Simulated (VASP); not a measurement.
A run of VASP 6.6.1 is set up as follows.

File INCAR:

```
SYSTEM = AlAs
PREC     = Accurate       ! precision mode
ENCUT    = 400            ! plane-wave cutoff, eV
EDIFF    = 1E-6           ! SCF threshold, eV
ISMEAR   = 0              ! smearing method
SIGMA    = 0.05           ! smearing width, eV
LREAL    = .False.        ! projectors in reciprocal space
LASPH    = .True.         ! aspherical terms in the spheres
NELM     = 120            ! most SCF steps
ALGO     = Normal         ! electronic algorithm
ISIF     = 2              ! what is computed and relaxed
LWAVE    = .False.        ! write WAVECAR
LCHARG   = .True.         ! write CHGCAR
LDIPOL   = .True.       
IDIPOL   = 3            
DIPOL    = 0.5 0.5 0.374
GGA      = PE             ! functional
IVDW     = 12             ! dispersion correction
LELF     = .True.         ! ELF
LVHAR    = .True.       
LVACPOTAV= .True.       
NBANDS   = 16             ! bands
GGA_COMPAT= .False.      
NELMDL   = -8
```

Contents of KPOINTS:

```
regular mesh
0
Gamma
  9 9 1
  0 0 0
```

POSCAR

```
AlAs
1.0
    4.0381638297      0.0000000000      0.0000000000
   -2.0190819148      3.4971524611      0.0000000000
    0.0000000000      0.0000000000     18.4172773816
Al As
2 2
Direct
    0.3333333333      0.6666666667      0.2692384215
    0.0000000000      1.2222222222      0.5042698326
    0.6666666667      0.3333333333      0.2443357890
    0.3333333333      0.8888888889      0.4793672000
```

Potentials or basis: VASP PAW PBE potentials, release 64 (Al, As).

Command:

```bash
$ cat potpaw_PBE.64/Al/POTCAR potpaw_PBE.64/As/POTCAR > POTCAR
$ mpirun -np 1 vasp_std > vasp.out
```

**Question.** What does it give for the band gap on the k mesh?

**Answer.** 0.88 eV (least direct gap 1.15 eV).

**Question.** Estimate the dispersion energy per atom.

**Answer.** -0.175 eV.

Forces in eV/Å, atoms in the order of the input:
```
Al  -0.018  0.013  0.170
Al  -0.013  0.027 -0.043
As   0.008  0.043  0.011
As   0.022 -0.083 -0.138
```

Caveat: the cell differs from its parent crystal (layers slid over each other).

Timing: the PBE+D3(BJ) single point behind this (4 atoms in its input) took 3.3 min on one MPI rank of Intel Xeon (Emerald Rapids). The host was shared, so the time is rough.
